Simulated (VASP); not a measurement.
# CdS: single point with PBEsol

Crystal: CdS.

```
Cd S
1.0
     4.15000    0.00000    0.00000
    -2.07500    3.59401    0.00000
     0.00000    0.00000    6.73700
Cd S
2 2
Direct
  0.33333 0.66667 0.00000
  0.66667 0.33333 0.50000
  0.33333 0.66667 0.37500
  0.66667 0.33333 0.87500
```

```json
{"Program": "VASP 6.6.1", "Task": "single point", "Functional": "PBEsol", "Potentials or basis": "VASP PAW PBE potentials, release 64 (Cd, S)", "Cutoff": "520 eV", "k mesh": "9 × 9 × 4", "Occupations": "gaussian, width 0.05 eV", "Spin": "no spin polarisation", "Dipole correction": "no", "Charge": "0.2", "Further INCAR settings": "ALGO = Normal; EDIFF = 1e-06; NBANDS = 26; NELECT = 35.8"}
```

| Quantity | Value |
| --- | --- |
| Largest force | 0.058 eV/Å |

Forces on the atoms (eV/Å):
```
Cd   0.000  0.000 -0.058
Cd   0.000  0.000 -0.058
S    0.000  0.000  0.058
S    0.000  0.000  0.058
```

Levels at points of the mesh, in eV from the Fermi level:
| k point | band 14 | band 15 | band 16 | band 17 | band 18 | band 19 | band 20 | band 21 | band 22 | band 23 |
| --- | --- | --- | --- | --- | --- | --- | --- | --- | --- | --- |
| (0.00, 0.00, 0.00) | -0.50 | -0.50 | 0.23 | 0.26 | 0.26 | 1.41 | 3.01 | 6.72 | 6.72 | 7.05 |
| (0.00, 0.00, 0.50) | -2.20 | -0.13 | -0.13 | -0.13 | -0.13 | 3.06 | 3.06 | 6.42 | 6.42 | 7.08 |

Wall time 48 s on 1 thread of Intel(R) Xeon(R) 6975P-C (Granite Rapids) (shared host), peak memory 0.25 GiB.

Caveat: the cell carries a net charge on a neutralising background, which shifts energy and pressure; the cell is charged against a uniform background, so pressure and absolute levels hang on convention; the PAW data sets were made with another functional, which shifts forces and pressure a little.
